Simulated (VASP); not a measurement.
A run of VASP 6.6.1:

The input INCAR:

```
PREC = Accurate
ENCUT = 600
EDIFF = 1E-6
ISMEAR = 0
SIGMA = 0.01
LREAL = F
LASPH = T
NELM = 120
ALGO = Normal
ISIF = 2
LWAVE = F
LCHARG = F
GGA = PS
NBANDS = 28
GGA_COMPAT = F
```

The input KPOINTS:

```
Automatic mesh
0
Gamma
  4 2 3
```

The input POSCAR:

```
SnO
1.0
    3.3550050000      0.0000000000      0.0000000000
    0.0000000000      5.6741040000      0.0000000000
    0.0000000000      0.0000000000      4.2219700000
Sn O
2 2
Direct
    0.0030302442      0.2348156759      0.5145189197
    0.4973812123      0.7658051506      0.0112673901
    0.0001958919      0.8856507945      0.7296463072
    0.4967511997      0.1097427782      0.2477899983
```

Potentials or basis: VASP PAW PBE potentials, release 64 (Sn_d, O).

Run with:

```console
$ cat potpaw_PBE.64/Sn_d/POTCAR potpaw_PBE.64/O/POTCAR > POTCAR
$ mpirun -np 1 vasp_std > vasp.out
```

Hardware: 1 thread of Intel Xeon 8481C (shared host).

Estimate the wall time of this run.

Run time: 48 s on 1 thread of Intel Xeon 8481C (shared host), peak memory 0.22 GiB. Counts: scf iterations 15, k points 14.
